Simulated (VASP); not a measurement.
K2H4Pt, 14 atoms in the cell. The cell holds a disordered packing, 14 atoms: a = 7.373 Å, b = 6.047 Å, c = 6.971 Å, α = 72.21°, β = 70.26°, γ = 95.48°. 

| Quantity | Value |
| --- | --- |
| Program | VASP 6.6.1 |
| Task | single point |
| Functional | PBE |
| Potentials or basis | VASP PAW PBE potentials, release 64 (Pt, H, K_sv) |
| Cutoff | 400 eV |
| k mesh | 2 × 3 × 3 |
| Occupations | fermi-dirac, width 0.05 eV |
| Spin | no spin polarisation |
| Dipole correction | no |
| Further INCAR settings | ALGO = Normal; EDIFF = 1e-06; NBANDS = 45 |

Potentials or basis: VASP PAW PBE potentials, release 64 (Pt, H, K_sv).

Launch:

```bash
$ cat potpaw_PBE.64/Pt/POTCAR potpaw_PBE.64/H/POTCAR potpaw_PBE.64/K_sv/POTCAR > POTCAR
$ mpirun -np 1 vasp_std > vasp.out
```

Hardware: 1 thread of Intel(R) Xeon(R) Platinum 8259CL CPU @ 2.50GHz (Skylake/Cascade Lake), with other jobs on the host.

Problem. How long does it take, and how much memory?

Solution. It took 93 s on 1 thread of Intel(R) Xeon(R) Platinum 8259CL CPU @ 2.50GHz (Skylake/Cascade Lake) (shared host), peak memory 0.32 GiB. Counts: scf iterations 17, k points 10.
